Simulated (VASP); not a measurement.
# As in VASP: single point with PBE+D3(BJ)

Aim: the single point of As with PBE+D3(BJ).

Everything below comes from runs of VASP 6.6.1. Logs are shortened: lines on timing, memory, paths and dates and some standing lists are left out, and cuts for length are marked.

## Step 1: The cell of the first run

The cell holds a sheet with vacuum, 2 atoms: a = 3.571 Å, b = 3.571 Å, c = 26.600 Å, α = 90.00°, β = 90.00°, γ = 120.00°.

## Step 2: Single point, PBE+D3(BJ)

The input, INCAR:

```
ALGO = Normal
DIPOL = 0.5 0.5 0.289
EDIFF = 1E-6
ENCUT = 400
GGA = PE
GGA_COMPAT = False
IDIPOL = 3
ISIF = 2
ISMEAR = 0
IVDW = 12
LASPH = True
LCHARG = True
LDIPOL = True
LELF = True
LREAL = False
LVACPOTAV = True
LVHAR = True
LWAVE = False
NBANDS = 12
NELM = 120
NELMDL = -8
PREC = Accurate
SIGMA = 0.03
```

The input, KPOINTS:

```
k-points
0
Gamma
  12 12 1
```

The input, POSCAR:

```
As
1.0
    3.5708954811      0.0000000000      0.0000000000
   -1.7854477405      3.0924862009      0.0000000000
    0.0000000000      0.0000000000     26.6000000028
As
2
Direct
    0.3333333333      0.6666666667      0.2631908326
    0.6666666667      0.3333333333      0.3157565358
```

Potentials or basis: VASP PAW PBE potentials, release 64 (As).

Started as:

```sh
$ cat potpaw_PBE.64/As/POTCAR > POTCAR
$ mpirun -np 1 vasp_std > vasp.out
```

OUTCAR:

```text
EDIFF = 1E-6
   ENCUT = 400
   GGA = PE
   ISIF = 2
   ISMEAR = 0
   IVDW = 12
   LASPH = True
   LREAL = False
   NELM = 120
   NELMDL = -8
   PREC = Accurate
 IVDW          = 12

 ion  position               nearest neighbor table
   1  0.333  0.667  0.263-   2 2.49   2 2.49   2 2.49
   2  0.667  0.333  0.316-   1 2.49   1 2.49   1 2.49

  LATTYP: Found a hexagonal cell.
 ALAT       =     3.5708954811
 C/A-ratio  =     7.4491118946

  Lattice vectors:

 A1 = (   3.5708954811,   0.0000000000,   0.0000000000)
 A2 = (  -1.7854477405,   3.0924862009,   0.0000000000)
 A3 = (   0.0000000000,   0.0000000000,  26.6000000028)

Analysis of symmetry for initial positions (statically):
=====================================================================
 Subroutine PRICEL returns:
 Original cell was already a primitive cell.

 Routine SETGRP: Setting up the symmetry group for a
 hexagonal supercell.

 Subroutine GETGRP returns: Found 12 space group operations
 (whereof  6 operations were pure point group operations)
 out of a pool of 24 trial point group operations.

The static configuration has the point symmetry C_3v.
 The point group associated with its full space group is D_3d.

Analysis of symmetry for dynamics (positions and initial velocities):
=====================================================================
 Subroutine PRICEL returns:
 Original cell was already a primitive cell.

 Routine SETGRP: Setting up the symmetry group for a
 hexagonal supercell.

 Subroutine GETGRP returns: Found 12 space group operations
 (whereof  6 operations were pure point group operations)
 out of a pool of 24 trial point group operations.

The dynamic configuration has the point symmetry C_3v.
 The point group associated with its full space group is D_3d.

 Subroutine INISYM returns: Found 12 space group operations
 (whereof  6 operations are pure point group operations),
 and found     1 'primitive' translations

----------------------------------------------------------------------------------------

                                     Primitive cell

  volume of cell :     293.7423

  direct lattice vectors                    reciprocal lattice vectors
     3.570895481  0.000000000  0.000000000     0.280041801  0.161682209  0.000000000
    -1.785447740  3.092486201  0.000000000     0.000000000  0.323364418  0.000000000
     0.000000000  0.000000000 26.600000003     0.000000000  0.000000000  0.037593985

  length of vectors
     3.570895481  3.570895481 26.600000003     0.323364418  0.323364418  0.037593985

  position of ions in fractional coordinates (direct lattice)
     0.333333333  0.666666667  0.263190833
     0.666666667  0.333333333  0.315756536

  ion indices of the primitive-cell ions
   primitive index   ion index
                 1           1
                 2           2

----------------------------------------------------------------------------------------

 KPOINTS: k-points

Automatic generation of k-mesh.
 Grid dimensions read from file:
 generate k-points for:   12   12    1

 Generating k-lattice:

  Cartesian coordinates                     Fractional coordinates (reciprocal lattice)
     0.023336817  0.013473517  0.000000000     0.083333333  0.000000000  0.000000000
     0.000000000  0.026947035  0.000000000     0.000000000  0.083333333  0.000000000
     0.000000000  0.000000000  0.037593985     0.000000000  0.000000000  1.000000000

  Length of vectors
     0.026947035  0.026947035  0.037593985

  Shift w.r.t. Gamma in fractional coordinates (k-lattice)
     0.000000000  0.000000000  0.000000000

 Subroutine IBZKPT returns following result:
 ===========================================

 Found     19 irreducible k-points:

 Following reciprocal coordinates:
            Coordinates               Weight
  0.000000  0.000000  0.000000      1.000000
  0.083333 -0.000000  0.000000      6.000000
  0.166667  0.000000  0.000000      6.000000
  0.250000  0.000000  0.000000      6.000000
  0.333333  0.000000  0.000000      6.000000
  0.416667  0.000000  0.000000      6.000000
[... 11 lines left out ...]
  0.333333  0.250000  0.000000     12.000000
  0.333333  0.333333  0.000000      2.000000
   k-points           NKPTS =     19   k-points in BZ     NKDIM =     19   number of bands    NBANDS=     12
   number of dos      NEDOS =    301   number of ions     NIONS =      2
   total plane-waves  NPLWV = 103680
   dimension x,y,z NGX =    24 NGY =   24 NGZ =  180
   dimension x,y,z NGXF=    48 NGYF=   48 NGZF=  360
   ions per type =               2
   NGX,Y,Z   is equivalent  to a cutoff of  11.17, 11.17, 11.25 a.u.
   NGXF,Y,Z  is equivalent  to a cutoff of  22.35, 22.35, 22.50 a.u.
 SYSTEM =  unknown system
   PREC   = accura    normal or accurate (medium, high low for compatibility)
   ISTART =      0    job   : 0-new  1-cont  2-samecut
   ICHARG =      2    charge: 1-file 2-atom 10-const
   ISPIN  =      1    spin polarized calculation?
   LNONCOLLINEAR =      F non collinear calculations
   LSORBIT =      F    spin-orbit coupling
   LASPH  =      T    aspherical Exc in radial PAW
   ENCUT  =  400.0 eV  29.40 Ry    5.42 a.u.   5.82  5.82 43.38*2*pi/ulx,y,z
   NELM   =    120;   NELMIN=  2; NELMDL= -8     # of ELM steps
   EDIFF  = 0.1E-05   stopping-criterion for ELM
   LREAL  =      F    real-space projection
   EDIFFG = 0.1E-04   stopping-criterion for IOM
   NSW    =      0    number of steps for IOM
   IBRION =     -1    ionic relax: 0-MD 1-quasi-New 2-CG
   NFREE  =      0    steps in history (QN), initial steepest desc. (CG)
   ISIF   =      2    stress and relaxation
   ISYM   =      2    0-nonsym 1-usesym 2-fastsym
   POTIM  = 0.5000    time-step for ionic-motion
   TEBEG  =    0.0;   TEEND  =   0.0 temperature during run
   PSTRESS=    0.0 pullay stress
   NELECT =      10.0000    total number of electrons
   NUPDOWN=      -1.0000    fix difference up-down
   EMIN   =  10.00;   EMAX   =-10.00  energy-range for DOS
   EFERMI =   0.00;   METHOD = LEGACY
   ISMEAR =     0;   SIGMA  =   0.03  broadening in eV -4-tet -1-fermi 0-gaus
   EFERMI_NEDOS =   21; number of points for ismear=-14 and -15
   IALGO  =     38    algorithm
   IMIX   =      4    mixing-type and parameters
     AMIX     =   0.40;   BMIX     =  1.00
     AMIX_MAG =   1.60;   BMIX_MAG =  1.00
  volume/ion in A,a.u.               =     146.87       991.14
  Fermi-wavevector in a.u.,A,eV,Ry     =   0.530582  1.002655  3.830277  0.281517
  Thomas-Fermi vector in A             =   1.553210
   LORBIT       =      0    0 simple, 1 ext, 2 COOP (PROOUT), +10 PAW based schemes
   GGA     = PE    functional components
   LHFCALC =     F    Hartree Fock is set to
   AEXX    =    0.0000 exact exchange contribution
   IVDW    =    12    specifies the selected vdW correction
   LEPSILON=     F    determine dielectric tensor
   LRPA    =     F    only Hartree local field effects (RPA)
 non-spin polarized calculation
 Gauss-broadening in eV      SIGMA  =   0.03
  energy-cutoff  :      400.00
  volume of cell :      293.74
 maximum number of plane-waves:      5380
 NGX is ok and might be reduce to    24

 dipolmoment           0.000000      0.000000     -0.000005 electrons x Angstroem

 number of electron      10.0000000 magnetization

 dipolmoment           0.000000      0.000000      0.000000 electrons x Angstroem

 Free energy of the ion-electron system (eV)
  ---------------------------------------------------
  ext. energy  EPLUGINS =         0.00000000
  ---------------------------------------------------
  free energy    TOTEN  =        -9.32823577 eV

  energy without entropy =       -9.32823577  energy(sigma->0) =       -9.32823577

 E-fermi :  -3.6550     XC(G=0):  -1.9859

 val. band max:       -3.8443033833   @ k =   0.0000   0.0000   0.0000
 cond. band min:      -2.2958162062   @ k =   0.3333   0.0000   0.0000
 fundamental gap:      1.5484871772
 Fermi energy:        -3.6550155418

 k-point     1 :       0.0000    0.0000    0.0000
  band No.  band energies     occupation
      1     -17.5281      2.00000
      2     -11.1285      2.00000
      3      -4.5395      2.00000
      4      -3.8443      2.00000
      5      -3.8443      2.00000
      6      -1.8090      0.00000
      7      -0.3275      0.00000
      8      -0.3275      0.00000
      9       0.9148      0.00000
     10       1.1717      0.00000
     11       1.6022      0.00000
     12       1.9050      0.00000

 k-point     2 :       0.0833   -0.0000    0.0000
  band No.  band energies     occupation
      1     -17.4334      2.00000
      2     -11.1095      2.00000
      3      -4.7608      2.00000
      4      -4.4907      2.00000
      5      -4.0591      2.00000
      6      -1.2059      0.00000
      7      -0.4274      0.00000
      8      -0.1105      0.00000
      9       1.0552      0.00000
     10       1.2844      0.00000
     11       1.7113      0.00000
     12       2.0177      0.00000

 k-point     3 :       0.1667    0.0000    0.0000
  band No.  band energies     occupation
      1     -17.1521      2.00000
      2     -11.1001      2.00000
      3      -6.1305      2.00000
      4      -4.5333      2.00000
      5      -4.3812      2.00000
      6      -1.5926      0.00000
      7       0.2811      0.00000
      8       0.3100      0.00000
      9       1.4009      0.00000
     10       1.6361      0.00000
     11       2.0356      0.00000
     12       2.3441      0.00000
[... 211 lines left out ...]
 k-point    18 :       0.3333    0.2500    0.0000
  band No.  band energies     occupation
      1     -14.5243      2.00000
      2     -13.2722      2.00000
      3      -8.1243      2.00000
      4      -6.4185      2.00000
      5      -5.4891      2.00000
      6      -1.7055      0.00000
      7       0.1951      0.00000
      8       0.8232      0.00000
      9       3.8921      0.00000
     10       4.4760      0.00000
     11       4.6946      0.00000
     12       5.2272      0.00000

 k-point    19 :       0.3333    0.3333    0.0000
  band No.  band energies     occupation
      1     -13.8806      2.00000
      2     -13.8806      2.00000
      3      -8.3641      2.00000
      4      -5.9327      2.00000
      5      -5.9327      2.00000
      6      -1.9603      0.00000
      7       0.6905      0.00000
      8       0.6905      0.00000
      9       4.1904      0.00000
     10       5.1260      0.00000
     11       5.1260      0.00000
     12       5.9012      0.00000

------------------------ aborting loop because EDIFF is reached ----------------------------------------

 Edisp (eV)   -0.42372

 E8    (eV) :    -0.1923

  FORCE on cell =-STRESS in cart. coord.  units (eV):
  Direction    XX          YY          ZZ          XY          YZ          ZX
  --------------------------------------------------------------------------------------
  -------------------------------------------------------------------------------------
  Total       0.07151     0.07151     0.11801     0.00000     0.00000     0.00000
  in kB       0.39005     0.39005     0.64368     0.00000     0.00000     0.00000
  external pressure =        0.47 kB  Pullay stress =        0.00 kB

 VOLUME and BASIS-vectors are now :
 -----------------------------------------------------------------------------
  energy-cutoff  :      400.00
  volume of cell :      293.74
      direct lattice vectors                 reciprocal lattice vectors
     3.570895481  0.000000000  0.000000000     0.280041801  0.161682209  0.000000000
    -1.785447740  3.092486201  0.000000000     0.000000000  0.323364418  0.000000000
     0.000000000  0.000000000 26.600000003     0.000000000  0.000000000  0.037593985

 POSITION                                       TOTAL-FORCE (eV/Angst)
 -----------------------------------------------------------------------------------
     -0.00000      2.06166      7.00088        -0.000000      0.000000     -0.089798
      1.78545      1.03083      8.39912         0.000000     -0.000000      0.089798
 -----------------------------------------------------------------------------------
    total drift:                                0.000000     -0.000000      0.000002

  FREE ENERGIE OF THE ION-ELECTRON SYSTEM (eV)
  ---------------------------------------------------
  free  energy   TOTEN  =        -9.7519606644 eV

  energy  without entropy=       -9.7519606644  energy(sigma->0) =       -9.75196066

 vacuum level on the upper side and lower side of the slab         1.438         1.438
```

It took 60 s on 1 thread of Intel Xeon 8481C, shared host; peak memory 0.31 GiB.

Results:

- Free energy: -9.7520 eV
- Largest force: 0.090 eV/Å
- Band gap on the k mesh: 1.55 eV (least direct gap 2.04 eV)
- Dispersion energy per atom: -0.212 eV

Forces in eV/Å, atoms in the order of the input:
```
As   0.000  0.000 -0.090
As   0.000  0.000  0.090
```
